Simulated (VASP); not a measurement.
# SiO2 (P4_2/mnm) in VASP: a series of runs

Runs on SiO2. Level: r2SCAN. Tasks: single point.

All numbers are computed with VASP 6.6.1; they aren't measurements. Logs are shortened: lines on timing, memory, paths and dates and some standing lists are left out, and cuts for length are marked.

## Step 1: The cell of the first run

The structure is tetragonal, space group P4_2/mnm (No. 136). The conventional cell has a = 4.186 Å, b = 4.186 Å, c = 2.668 Å, α = 90.00°, β = 90.00°, γ = 90.00°. Si (site symmetry mmm) has 6 O at 1.76 to 1.81 Å within 2.3 Å. O (site symmetry m2m) has 3 Si at 1.76 to 1.81 Å and 1 O at 2.30 Å within 2.3 Å.

## Step 2: Single point, r2SCAN

File POSCAR:

```
SiO2
1.0
    4.1865000000      0.0000000000      0.0000000000
    0.0000000000      4.1865000000      0.0000000000
    0.0000000000      0.0000000000      2.6684000000
Si O
2 4
Direct
    0.0000000000      0.0000000000      0.0000000000
    0.5000000000      0.5000000000      0.5000000000
    0.3059000000      0.3059000000      0.0000000000
    0.1941000000      0.8059000000      0.5000000000
    0.6941000000      0.6941000000      0.0000000000
    0.8059000000      0.1941000000      0.5000000000
```

File INCAR.step1:

```
SYSTEM = SiO2
PREC = Accurate
ENCUT = 520
ISMEAR = 0
SIGMA = 0.1
LREAL = .False.
LASPH = .True.
NELM = 80
NBANDS = 25
GGA = PE
ALGO = Normal
EDIFF = 1E-4
LWAVE = .True.
LCHARG = .False.
```

File INCAR.step2:

```
SYSTEM = SiO2
PREC = Accurate
ENCUT = 520
EDIFF = 1E-6
ISMEAR = 0
SIGMA = 0.1
LREAL = .False.
LASPH = .True.
NELM = 80
ALGO = Normal
ISIF = 2
LWAVE = .False.
LCHARG = .False.
METAGGA = R2SCAN
LMIXTAU = .True.
NBANDS = 25
ISTART = 1
```

File KPOINTS:

```
regular mesh
0
Gamma
  4 4 6
  0 0 0
```

Potentials or basis: VASP PAW PBE potentials, release 64 (Si, O).

Launch:

```console
> cat potpaw_PBE.64/Si/POTCAR potpaw_PBE.64/O/POTCAR > POTCAR
> cp INCAR.step1 INCAR
> mpirun -np 1 vasp_std > vasp.out
> cp INCAR.step2 INCAR
> mpirun -np 1 vasp_std > vasp.out
```

OUTCAR:

```text
SYSTEM = SiO2
   PREC = Accurate
   ENCUT = 520
   EDIFF = 1E-6
   ISMEAR = 0
   LREAL = .False.
   LASPH = .True.
   NELM = 80
   ISIF = 2
   METAGGA = R2SCAN
   ISTART = 1

 ion  position               nearest neighbor table
   1  0.000  0.000  0.000-   4 1.76   6 1.76   4 1.76   6 1.76   5 1.81   3 1.81
   2  0.500  0.500  0.500-   3 1.76   5 1.76   3 1.76   5 1.76   4 1.81   6 1.81
   3  0.306  0.306  0.000-   2 1.76   2 1.76   1 1.81
   4  0.194  0.806  0.500-   1 1.76   1 1.76   2 1.81
   5  0.694  0.694  0.000-   2 1.76   2 1.76   1 1.81
   6  0.806  0.194  0.500-   1 1.76   1 1.76   2 1.81

  LATTYP: Found a simple tetragonal cell.
 ALAT       =     4.1865000000
 C/A-ratio  =     0.6373820614

  Lattice vectors:

 A1 = (   4.1865000000,   0.0000000000,   0.0000000000)
 A2 = (   0.0000000000,   4.1865000000,   0.0000000000)
 A3 = (   0.0000000000,   0.0000000000,   2.6684000000)

Analysis of symmetry for initial positions (statically):
=====================================================================
 Subroutine PRICEL returns:
 Original cell was already a primitive cell.

 Routine SETGRP: Setting up the symmetry group for a
 simple tetragonal supercell.

 Subroutine GETGRP returns: Found 16 space group operations
 (whereof  8 operations were pure point group operations)
 out of a pool of 16 trial point group operations.

The static configuration has the point symmetry D_2h.
 The point group associated with its full space group is D_4h.

Analysis of symmetry for dynamics (positions and initial velocities):
=====================================================================
 Subroutine PRICEL returns:
 Original cell was already a primitive cell.

 Routine SETGRP: Setting up the symmetry group for a
 simple tetragonal supercell.

 Subroutine GETGRP returns: Found 16 space group operations
 (whereof  8 operations were pure point group operations)
 out of a pool of 16 trial point group operations.

The dynamic configuration has the point symmetry D_2h.
 The point group associated with its full space group is D_4h.

 Subroutine INISYM returns: Found 16 space group operations
 (whereof  8 operations are pure point group operations),
 and found     1 'primitive' translations

----------------------------------------------------------------------------------------

                                     Primitive cell

  volume of cell :      46.7685

  direct lattice vectors                    reciprocal lattice vectors
     4.186500000  0.000000000  0.000000000     0.238863012  0.000000000  0.000000000
     0.000000000  4.186500000  0.000000000     0.000000000  0.238863012  0.000000000
     0.000000000  0.000000000  2.668400000     0.000000000  0.000000000  0.374756408

  length of vectors
     4.186500000  4.186500000  2.668400000     0.238863012  0.238863012  0.374756408

  position of ions in fractional coordinates (direct lattice)
     0.000000000  0.000000000  0.000000000
     0.500000000  0.500000000  0.500000000
     0.305900000  0.305900000  0.000000000
     0.194100000  0.805900000  0.500000000
     0.694100000  0.694100000  0.000000000
     0.805900000  0.194100000  0.500000000

  ion indices of the primitive-cell ions
   primitive index   ion index
                 1           1
                 2           2
                 3           3
                 4           4
                 5           5
                 6           6

----------------------------------------------------------------------------------------

 KPOINTS: regular mesh

Automatic generation of k-mesh.
 Grid dimensions read from file:
 generate k-points for:    4    4    6

 Generating k-lattice:

  Cartesian coordinates                     Fractional coordinates (reciprocal lattice)
     0.059715753  0.000000000  0.000000000     0.250000000  0.000000000  0.000000000
     0.000000000  0.059715753  0.000000000     0.000000000  0.250000000  0.000000000
     0.000000000  0.000000000  0.062459401     0.000000000  0.000000000  0.166666667

  Length of vectors
     0.059715753  0.059715753  0.062459401

  Shift w.r.t. Gamma in fractional coordinates (k-lattice)
     0.000000000  0.000000000  0.000000000

 Subroutine IBZKPT returns following result:
 ===========================================

 Found     24 irreducible k-points:

 Following reciprocal coordinates:
            Coordinates               Weight
  0.000000  0.000000  0.000000      1.000000
  0.250000  0.000000  0.000000      4.000000
  0.500000  0.000000  0.000000      2.000000
  0.250000  0.250000  0.000000      4.000000
  0.500000  0.250000  0.000000      4.000000
  0.500000  0.500000  0.000000      1.000000
[... 16 lines left out ...]
  0.500000  0.250000  0.500000      4.000000
  0.500000  0.500000  0.500000      1.000000
   k-points           NKPTS =     24   k-points in BZ     NKDIM =     24   number of bands    NBANDS=     25
   number of dos      NEDOS =    301   number of ions     NIONS =      6
   total plane-waves  NPLWV =  20480
   dimension x,y,z NGX =    32 NGY =   32 NGZ =   20
   dimension x,y,z NGXF=    64 NGYF=   64 NGZF=   40
   ions per type =               2   4
   NGX,Y,Z   is equivalent  to a cutoff of  12.71, 12.71, 12.46 a.u.
   NGXF,Y,Z  is equivalent  to a cutoff of  25.41, 25.41, 24.92 a.u.
 SYSTEM =  SiO2
   PREC   = accura    normal or accurate (medium, high low for compatibility)
   ISTART =      1    job   : 0-new  1-cont  2-samecut
   ICHARG =      0    charge: 1-file 2-atom 10-const
   ISPIN  =      1    spin polarized calculation?
   LNONCOLLINEAR =      F non collinear calculations
   LSORBIT =      F    spin-orbit coupling
   LASPH  =      T    aspherical Exc in radial PAW
   ENCUT  =  520.0 eV  38.22 Ry    6.18 a.u.   7.78  7.78  4.96*2*pi/ulx,y,z
   NELM   =     80;   NELMIN=  2; NELMDL=  0     # of ELM steps
   EDIFF  = 0.1E-05   stopping-criterion for ELM
   LREAL  =      F    real-space projection
   EDIFFG = 0.1E-04   stopping-criterion for IOM
   NSW    =      0    number of steps for IOM
   IBRION =     -1    ionic relax: 0-MD 1-quasi-New 2-CG
   NFREE  =      0    steps in history (QN), initial steepest desc. (CG)
   ISIF   =      2    stress and relaxation
   ISYM   =      2    0-nonsym 1-usesym 2-fastsym
   POTIM  = 0.5000    time-step for ionic-motion
   TEBEG  =    0.0;   TEEND  =   0.0 temperature during run
   PSTRESS=    0.0 pullay stress
   NELECT =      32.0000    total number of electrons
   NUPDOWN=      -1.0000    fix difference up-down
   EMIN   =  10.00;   EMAX   =-10.00  energy-range for DOS
   EFERMI =   0.00;   METHOD = LEGACY
   ISMEAR =     0;   SIGMA  =   0.10  broadening in eV -4-tet -1-fermi 0-gaus
   EFERMI_NEDOS =   21; number of points for ismear=-14 and -15
   IALGO  =     38    algorithm
   IMIX   =      4    mixing-type and parameters
     AMIX     =   0.40;   BMIX     =  1.00
     AMIX_MAG =   1.60;   BMIX_MAG =  1.00
  volume/ion in A,a.u.               =       7.79        52.60
  Fermi-wavevector in a.u.,A,eV,Ry     =   1.442582  2.726084 28.314299  2.081042
  Thomas-Fermi vector in A             =   2.561086
   LORBIT       =      0    0 simple, 1 ext, 2 COOP (PROOUT), +10 PAW based schemes
   METAGGA = R2SCAN    functional components
   LHFCALC =     F    Hartree Fock is set to
   AEXX    =    0.0000 exact exchange contribution
   IVDW    =     0    specifies the selected vdW correction
   LEPSILON=     F    determine dielectric tensor
   LRPA    =     F    only Hartree local field effects (RPA)
 non-spin polarized calculation
 Gauss-broadening in eV      SIGMA  =   0.10
  energy-cutoff  :      520.00
  volume of cell :       46.77
 maximum number of plane-waves:      1282
 NGX is ok and might be reduce to    32

 number of electron      31.9999977 magnetization

 Free energy of the ion-electron system (eV)
  ---------------------------------------------------
  ext. energy  EPLUGINS =         0.00000000
  ---------------------------------------------------
  free energy    TOTEN  =       -58.78509890 eV

  energy without entropy =      -58.78509890  energy(sigma->0) =      -58.78509890

 E-fermi :   8.2764     XC(G=0): -12.8646

 val. band max:        7.7843002380   @ k =   0.0000   0.0000   0.0000
 cond. band min:      14.2779379936   @ k =   0.0000   0.0000   0.0000
 fundamental gap:      6.4936377556
 Fermi energy:         8.2763911547

 k-point     1 :       0.0000    0.0000    0.0000
  band No.  band energies     occupation
      1     -15.7431      2.00000
      2     -12.1672      2.00000
      3     -12.1672      2.00000
      4     -11.8966      2.00000
      5      -3.2586      2.00000
      6       1.2718      2.00000
[... 17 lines left out ...]
     24      23.2968      0.00000
     25      24.8042      0.00000

 k-point     2 :       0.2500    0.0000    0.0000
  band No.  band energies     occupation
      1     -15.4168      2.00000
      2     -13.2229      2.00000
      3     -12.0099      2.00000
      4     -11.4995      2.00000
      5      -2.8069      2.00000
      6      -0.0477      2.00000
[... 17 lines left out ...]
     24      22.4825      0.00000
     25      24.3432      0.00000

 k-point     3 :       0.5000    0.0000    0.0000
  band No.  band energies     occupation
      1     -14.5011      2.00000
      2     -14.5011      2.00000
      3     -11.6599      2.00000
      4     -11.6599      2.00000
      5      -1.6547      2.00000
      6      -1.6547      2.00000
[... 552 lines left out ...]
 k-point    23 :       0.5000    0.2500    0.5000
  band No.  band energies     occupation
      1     -12.7925      2.00000
      2     -12.7925      2.00000
      3     -11.6180      2.00000
      4     -11.6180      2.00000
      5      -2.5769      2.00000
      6      -2.5769      2.00000
[... 17 lines left out ...]
     24      22.5089      0.00000
     25      24.5317      0.00000

 k-point    24 :       0.5000    0.5000    0.5000
  band No.  band energies     occupation
      1     -12.7568      2.00000
      2     -12.7568      2.00000
      3     -11.5950      2.00000
      4     -11.5950      2.00000
      5      -3.0813      2.00000
      6      -3.0813      2.00000
[... 17 lines left out ...]
     24      22.8851      0.00000
     25      24.8454      0.00000

------------------------ aborting loop because EDIFF is reached ----------------------------------------

  FORCE on cell =-STRESS in cart. coord.  units (eV):
  Direction    XX          YY          ZZ          XY          YZ          ZX
  --------------------------------------------------------------------------------------
  -------------------------------------------------------------------------------------
  Total       -0.0833622     -0.0833622      0.2931551      0.0000000      0.0000000      0.0000000
  in kB       -2.8557939     -2.8557939     10.0428026      0.0000000      0.0000000      0.0000000
  external PRESSURE =       1.4437382 kB  Pullay stress =       0.0000000 kB

 VOLUME and BASIS-vectors are now :
 -----------------------------------------------------------------------------
  energy-cutoff  :      520.00
  volume of cell :       46.77
      direct lattice vectors                 reciprocal lattice vectors
     4.186500000  0.000000000  0.000000000     0.238863012  0.000000000  0.000000000
     0.000000000  4.186500000  0.000000000     0.000000000  0.238863012  0.000000000
     0.000000000  0.000000000  2.668400000     0.000000000  0.000000000  0.374756408

 POSITION                                       TOTAL-FORCE (eV/Angst)
 -----------------------------------------------------------------------------------
      0.00000      0.00000      0.00000         0.000000      0.000000      0.000000
      2.09325      2.09325      1.33420         0.000000      0.000000      0.000000
      1.28065      1.28065      0.00000         0.017694      0.017694      0.000000
      0.81260      3.37390      1.33420        -0.017694      0.017694      0.000000
      2.90585      2.90585      0.00000        -0.017694     -0.017694      0.000000
      3.37390      0.81260      1.33420         0.017694     -0.017694      0.000000
 -----------------------------------------------------------------------------------
    total drift:                                0.000000      0.000000     -0.000000

  FREE ENERGIE OF THE ION-ELECTRON SYSTEM (eV)
  ---------------------------------------------------
  free  energy   TOTEN  =       -58.7850988990 eV

  energy  without entropy=      -58.7850988990  energy(sigma->0) =      -58.78509890
```

Wall time 1.7 min (1 thread of AMD EPYC 7R43 (Zen 3), shared host); peak memory 0.13 GiB.

Results:

| Item | Value |
| --- | --- |
| Free energy | -58.7851 eV |
| Pressure | 0.1 GPa |
| Largest force | 0.025 eV/Å |
| Band gap on the k mesh | 6.49 eV |

Forces on the atoms (eV/Å):
```
Si   0.000  0.000  0.000
Si   0.000  0.000  0.000
O    0.018  0.018  0.000
O   -0.018  0.018  0.000
O   -0.018 -0.018  0.000
O    0.018 -0.018  0.000
```

Stress tensor (GPa, compression positive):
```
-0.29  0.00  0.00
 0.00 -0.29  0.00
 0.00  0.00  1.00
```

Caveat: the PAW data sets were made with another functional, which shifts forces and pressure a little.

(Continued in part 2 of 2.)
